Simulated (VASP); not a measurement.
# MgO (Fm-3m) in VASP: notebook

The runs below take MgO through single point, relaxation of the atoms, with PBE.

All numbers are computed with VASP 6.6.1; they aren't measurements. Logs are shortened: lines on timing, memory, paths and dates and some standing lists are left out, and cuts for length are marked.

**1. The cell of the first run**

The structure is cubic, space group Fm-3m (No. 225). The conventional cell has a = 4.212 Å, b = 4.212 Å, c = 4.212 Å, α = 90.00°, β = 90.00°, γ = 90.00°. Mg (site symmetry m-3m) has 6 O at 2.11 Å within 2.8 Å. O (site symmetry m-3m) has 6 Mg at 2.11 Å within 2.8 Å.

**2. Single point, PBE (strained cell)**

Input file INCAR:

```
  ALGO = Normal
  EDIFF = 1E-6
  ENCUT = 600
  GGA = PE
  GGA_COMPAT = False
  ISIF = 2
  ISMEAR = 0
  LASPH = True
  LCHARG = True
  LELF = True
  LREAL = False
  LVHAR = True
  LWAVE = False
  NBANDS = 11
  NELM = 120
  PREC = Accurate
  SIGMA = 0.02
```

Input file KPOINTS:

```
k-points
0
Gamma
  8 8 8
```

Input file POSCAR:

```
MgO
1.0
    0.0000000000      2.1059355661      2.1059355661
    2.1059355661      0.0000000000      2.1059355661
    2.1059355661      2.1059355661      0.0000000000
Mg O
1 1
Direct
    0.0000000000      0.0000000000      0.0000000000
    0.5000000000      0.5000000000      0.5000000000
```

Potentials or basis: VASP PAW PBE potentials, release 64 (Mg, O).

The run is started by

```sh
$ cat potpaw_PBE.64/Mg/POTCAR potpaw_PBE.64/O/POTCAR > POTCAR
$ mpirun -np 1 vasp_std > vasp.out
```

OUTCAR:

```text
EDIFF = 1E-6
   ENCUT = 600
   GGA = PE
   ISIF = 2
   ISMEAR = 0
   LASPH = True
   LREAL = False
   NELM = 120
   PREC = Accurate

 ion  position               nearest neighbor table
   1  0.000  0.000  0.000-   2 2.11   2 2.11   2 2.11   2 2.11   2 2.11   2 2.11
   2  0.500  0.500  0.500-   1 2.11   1 2.11   1 2.11   1 2.11   1 2.11   1 2.11

  LATTYP: Found a face centered cubic cell.
 ALAT       =     4.2118711322

  Lattice vectors:

 A1 = (   0.0000000000,   2.1059355661,   2.1059355661)
 A2 = (   2.1059355661,   0.0000000000,   2.1059355661)
 A3 = (   2.1059355661,   2.1059355661,   0.0000000000)

Analysis of symmetry for initial positions (statically):
=====================================================================
 Subroutine PRICEL returns:
 Original cell was already a primitive cell.

 Routine SETGRP: Setting up the symmetry group for a
 face centered cubic supercell.

 Subroutine GETGRP returns: Found 48 space group operations
 (whereof 48 operations were pure point group operations)
 out of a pool of 48 trial point group operations.

The static configuration has the point symmetry O_h .

Analysis of symmetry for dynamics (positions and initial velocities):
=====================================================================
 Subroutine PRICEL returns:
 Original cell was already a primitive cell.

 Routine SETGRP: Setting up the symmetry group for a
 face centered cubic supercell.

 Subroutine GETGRP returns: Found 48 space group operations
 (whereof 48 operations were pure point group operations)
 out of a pool of 48 trial point group operations.

The dynamic configuration has the point symmetry O_h .

 Subroutine INISYM returns: Found 48 space group operations
 (whereof 48 operations are pure point group operations),
 and found     1 'primitive' translations

----------------------------------------------------------------------------------------

                                     Primitive cell

  volume of cell :      18.6795

  direct lattice vectors                    reciprocal lattice vectors
     0.000000000  2.105935566  2.105935566    -0.237424168  0.237424168  0.237424168
     2.105935566  0.000000000  2.105935566     0.237424168 -0.237424168  0.237424168
     2.105935566  2.105935566  0.000000000     0.237424168  0.237424168 -0.237424168

  length of vectors
     2.978242639  2.978242639  2.978242639     0.411230722  0.411230722  0.411230722

  position of ions in fractional coordinates (direct lattice)
     0.000000000  0.000000000  0.000000000
     0.500000000  0.500000000  0.500000000

  ion indices of the primitive-cell ions
   primitive index   ion index
                 1           1
                 2           2

----------------------------------------------------------------------------------------

 KPOINTS: k-points

Automatic generation of k-mesh.
 Grid dimensions read from file:
 generate k-points for:    8    8    8

 Generating k-lattice:

  Cartesian coordinates                     Fractional coordinates (reciprocal lattice)
    -0.029678021  0.029678021  0.029678021     0.125000000  0.000000000  0.000000000
     0.029678021 -0.029678021  0.029678021     0.000000000  0.125000000  0.000000000
     0.029678021  0.029678021 -0.029678021     0.000000000  0.000000000  0.125000000

  Length of vectors
     0.051403840  0.051403840  0.051403840

  Shift w.r.t. Gamma in fractional coordinates (k-lattice)
     0.000000000  0.000000000  0.000000000

 Subroutine IBZKPT returns following result:
 ===========================================

 Found     29 irreducible k-points:

 Following reciprocal coordinates:
            Coordinates               Weight
  0.000000  0.000000  0.000000      1.000000
  0.125000  0.000000  0.000000      8.000000
  0.250000  0.000000  0.000000      8.000000
  0.375000  0.000000  0.000000      8.000000
  0.500000  0.000000  0.000000      4.000000
  0.125000  0.125000  0.000000      6.000000
[... 16 lines left out ...]
  0.500000  0.250000  0.125000     48.000000
 -0.375000  0.250000  0.125000     24.000000
 [... further k-points ...]
   k-points           NKPTS =     29   k-points in BZ     NKDIM =     29   number of bands    NBANDS=     11
   number of dos      NEDOS =    301   number of ions     NIONS =      2
   total plane-waves  NPLWV =  13824
   dimension x,y,z NGX =    24 NGY =   24 NGZ =   24
   dimension x,y,z NGXF=    48 NGYF=   48 NGZF=   48
   ions per type =               1   1
   NGX,Y,Z   is equivalent  to a cutoff of  13.40, 13.40, 13.40 a.u.
   NGXF,Y,Z  is equivalent  to a cutoff of  26.79, 26.79, 26.79 a.u.
 SYSTEM =  unknown system
   PREC   = accura    normal or accurate (medium, high low for compatibility)
   ISTART =      0    job   : 0-new  1-cont  2-samecut
   ICHARG =      2    charge: 1-file 2-atom 10-const
   ISPIN  =      1    spin polarized calculation?
   LNONCOLLINEAR =      F non collinear calculations
   LSORBIT =      F    spin-orbit coupling
   LASPH  =      T    aspherical Exc in radial PAW
   ENCUT  =  600.0 eV  44.10 Ry    6.64 a.u.   5.95  5.95  5.95*2*pi/ulx,y,z
   NELM   =    120;   NELMIN=  2; NELMDL= -5     # of ELM steps
   EDIFF  = 0.1E-05   stopping-criterion for ELM
   LREAL  =      F    real-space projection
   EDIFFG = 0.1E-04   stopping-criterion for IOM
   NSW    =      0    number of steps for IOM
   IBRION =     -1    ionic relax: 0-MD 1-quasi-New 2-CG
   NFREE  =      0    steps in history (QN), initial steepest desc. (CG)
   ISIF   =      2    stress and relaxation
   ISYM   =      2    0-nonsym 1-usesym 2-fastsym
   POTIM  = 0.5000    time-step for ionic-motion
   TEBEG  =    0.0;   TEEND  =   0.0 temperature during run
   PSTRESS=    0.0 pullay stress
   NELECT =       8.0000    total number of electrons
   NUPDOWN=      -1.0000    fix difference up-down
   EMIN   =  10.00;   EMAX   =-10.00  energy-range for DOS
   EFERMI =   0.00;   METHOD = LEGACY
   ISMEAR =     0;   SIGMA  =   0.02  broadening in eV -4-tet -1-fermi 0-gaus
   EFERMI_NEDOS =   21; number of points for ismear=-14 and -15
   IALGO  =     38    algorithm
   IMIX   =      4    mixing-type and parameters
     AMIX     =   0.40;   BMIX     =  1.00
     AMIX_MAG =   1.60;   BMIX_MAG =  1.00
  volume/ion in A,a.u.               =       9.34        63.03
  Fermi-wavevector in a.u.,A,eV,Ry     =   1.234004  2.331929 20.718473  1.522765
  Thomas-Fermi vector in A             =   2.368711
   LORBIT       =      0    0 simple, 1 ext, 2 COOP (PROOUT), +10 PAW based schemes
   GGA     = PE    functional components
   LHFCALC =     F    Hartree Fock is set to
   AEXX    =    0.0000 exact exchange contribution
   IVDW    =     0    specifies the selected vdW correction
   LEPSILON=     F    determine dielectric tensor
   LRPA    =     F    only Hartree local field effects (RPA)
 non-spin polarized calculation
 Gauss-broadening in eV      SIGMA  =   0.02
  energy-cutoff  :      600.00
  volume of cell :       18.68
 maximum number of plane-waves:       636
   NGX = 11   NGY = 11   NGZ = 11

 number of electron       8.0000005 magnetization

 Free energy of the ion-electron system (eV)
  ---------------------------------------------------
  ext. energy  EPLUGINS =         0.00000000
  ---------------------------------------------------
  free energy    TOTEN  =       -11.90887153 eV

  energy without entropy =      -11.90887153  energy(sigma->0) =      -11.90887153

 E-fermi :   3.3722     XC(G=0): -11.0789

 val. band max:        3.1860398155   @ k =   0.0000   0.0000   0.0000
 cond. band min:       7.9150758560   @ k =   0.0000   0.0000   0.0000
 fundamental gap:      4.7290360406
 Fermi energy:         3.3721874714

 k-point     1 :       0.0000    0.0000    0.0000
  band No.  band energies     occupation
      1     -14.0771      2.00000
      2       3.1860      2.00000
      3       3.1860      2.00000
      4       3.1860      2.00000
      5       7.9151      0.00000
      6      18.9891      0.00000
      7      18.9891      0.00000
      8      18.9891      0.00000
      9      22.9049      0.00000
     10      24.6806      0.00000
     11      24.6806      0.00000

 k-point     2 :       0.1250    0.0000    0.0000
  band No.  band energies     occupation
      1     -13.9140      2.00000
      2       2.2320      2.00000
      3       3.0829      2.00000
      4       3.0829      2.00000
      5       8.8292      0.00000
      6      17.3095      0.00000
      7      19.3480      0.00000
      8      19.3480      0.00000
      9      23.7132      0.00000
     10      23.7132      0.00000
     11      25.0667      0.00000

 k-point     3 :       0.2500    0.0000    0.0000
  band No.  band energies     occupation
      1     -13.4901      2.00000
      2       0.5274      2.00000
      3       2.8454      2.00000
      4       2.8454      2.00000
      5      10.2763      0.00000
      6      15.7634      0.00000
      7      19.8424      0.00000
      8      19.8424      0.00000
      9      23.3232      0.00000
     10      23.3232      0.00000
     11      25.1815      0.00000

 k-point     4 :       0.3750    0.0000    0.0000
  band No.  band energies     occupation
      1     -13.0121      2.00000
      2      -0.8806      2.00000
      3       2.6220      2.00000
      4       2.6220      2.00000
      5      10.9900      0.00000
      6      15.5661      0.00000
      7      19.6690      0.00000
      8      19.6690      0.00000
      9      24.3922      0.00000
     10      24.6366      0.00000
     11      24.6366      0.00000
[... 239 lines left out ...]
 k-point    22 :       0.3750    0.2500    0.1250
  band No.  band energies     occupation
      1     -13.1864      2.00000
      2       0.1707      2.00000
      3       2.0347      2.00000
      4       2.5713      2.00000
      5      11.6809      0.00000
      6      14.6760      0.00000
      7      18.2701      0.00000
      8      20.7354      0.00000
      9      21.3013      0.00000
     10      25.6294      0.00000
     11      29.0163      0.00000

 k-point    23 :       0.5000    0.2500    0.1250
  band No.  band energies     occupation
      1     -12.8100      2.00000
      2      -0.5200      2.00000
      3       1.4594      2.00000
      4       2.3190      2.00000
      5      12.6833      0.00000
      6      14.8421      0.00000
      7      17.1099      0.00000
      8      20.3333      0.00000
      9      22.8742      0.00000
     10      25.5967      0.00000
     11      29.2127      0.00000

 k-point    24 :      -0.3750    0.2500    0.1250
  band No.  band energies     occupation
      1     -12.6427      2.00000
      2      -0.8137      2.00000
      3       1.2520      2.00000
      4       2.1998      2.00000
      5      12.8605      0.00000
      6      15.3868      0.00000
      7      16.6798      0.00000
      8      20.0874      0.00000
      9      23.7159      0.00000
     10      25.2670      0.00000
     11      29.3506      0.00000

 [... further k-points ...]

------------------------ aborting loop because EDIFF is reached ----------------------------------------

  FORCE on cell =-STRESS in cart. coord.  units (eV):
  Direction    XX          YY          ZZ          XY          YZ          ZX
  --------------------------------------------------------------------------------------
  -------------------------------------------------------------------------------------
  Total        0.4335024      0.4335024      0.4335024      0.0000000     -0.0000000     -0.0000000
  in kB       37.1823479     37.1823479     37.1823479      0.0000000     -0.0000000     -0.0000000
  external PRESSURE =      37.1823479 kB  Pullay stress =       0.0000000 kB

 VOLUME and BASIS-vectors are now :
 -----------------------------------------------------------------------------
  energy-cutoff  :      600.00
  volume of cell :       18.68
      direct lattice vectors                 reciprocal lattice vectors
     0.000000000  2.105935566  2.105935566    -0.237424168  0.237424168  0.237424168
     2.105935566  0.000000000  2.105935566     0.237424168 -0.237424168  0.237424168
     2.105935566  2.105935566  0.000000000     0.237424168  0.237424168 -0.237424168

 POSITION                                       TOTAL-FORCE (eV/Angst)
 -----------------------------------------------------------------------------------
      0.00000      0.00000      0.00000         0.000000      0.000000      0.000000
      2.10594      2.10594      2.10594        -0.000000     -0.000000     -0.000000
 -----------------------------------------------------------------------------------
    total drift:                               -0.000000     -0.000000      0.000000

  FREE ENERGIE OF THE ION-ELECTRON SYSTEM (eV)
  ---------------------------------------------------
  free  energy   TOTEN  =       -11.9088715339 eV

  energy  without entropy=      -11.9088715339  energy(sigma->0) =      -11.90887153
```

Wall time 5.9 s (1 thread of Intel Xeon (Emerald Rapids), shared host); peak memory 0.14 GiB.

What came out:

- Free energy: -11.9089 eV
- Pressure: 3.7 GPa
- Band gap on the k mesh: 4.73 eV

Caveat: the cell differs from its parent crystal (strained cell); the cell stands under pressure.

**3. Relaxation of the atoms, PBE (strained cell)**

Input file INCAR:

```
ALGO = Normal
EDIFF = 1E-7
EDIFFG = -0.002
ENCUT = 520
GGA = PE
GGA_COMPAT = F
IBRION = 2
ISIF = 2
ISMEAR = 0
LASPH = T
LCHARG = F
LREAL = F
LWAVE = F
NELM = 120
NELMIN = 4
NSW = 60
PREC = Accurate
SIGMA = 0.02
```

KPOINTS is that of step 2.

POSCAR is that of step 2.

Potentials or basis: VASP PAW PBE potentials, release 64 (Mg, O).

The run is started by

```sh
$ cat potpaw_PBE.64/Mg/POTCAR potpaw_PBE.64/O/POTCAR > POTCAR
$ mpirun -np 1 vasp_std > vasp.out
```

Wall time 7 s (1 thread of Intel Xeon 8481C, shared host); peak memory 0.14 GiB.

The run converged. Its results:

- Free energy: -11.9055 eV
- Pressure after relaxing: 4.0 GPa
- Band gap on the k mesh: 4.73 eV

Final structure:
```xyz
2
Lattice="0.0000 2.1059 2.1059 2.1059 0.0000 2.1059 2.1059 2.1059 0.0000" Properties=species:S:1:pos:R:3 pbc="T T T"
Mg    0.0000    0.0000    0.0000
O     2.1059    2.1059    2.1059
```

Levels at points of the mesh, in eV from the valence-band top:
| k point | band 1 | band 2 | band 3 | band 4 | band 5 | band 6 | band 7 | band 8 |
| --- | --- | --- | --- | --- | --- | --- | --- | --- |
| (0.00, 0.00, 0.00) | -17.26 | 0.00 | 0.00 | 0.00 | 4.73 | 15.80 | 15.80 | 15.80 |
| (0.50, 0.00, 0.00) | -15.98 | -4.62 | -0.65 | -0.65 | 7.90 | 12.61 | 16.31 | 16.31 |
| (0.50, 0.50, 0.00) | -15.72 | -4.08 | -1.35 | -1.35 | 9.12 | 9.97 | 13.10 | 18.98 |

Caveat: the cell differs from its parent crystal (strained cell); the relaxation stopped at its first step, so nothing moved.
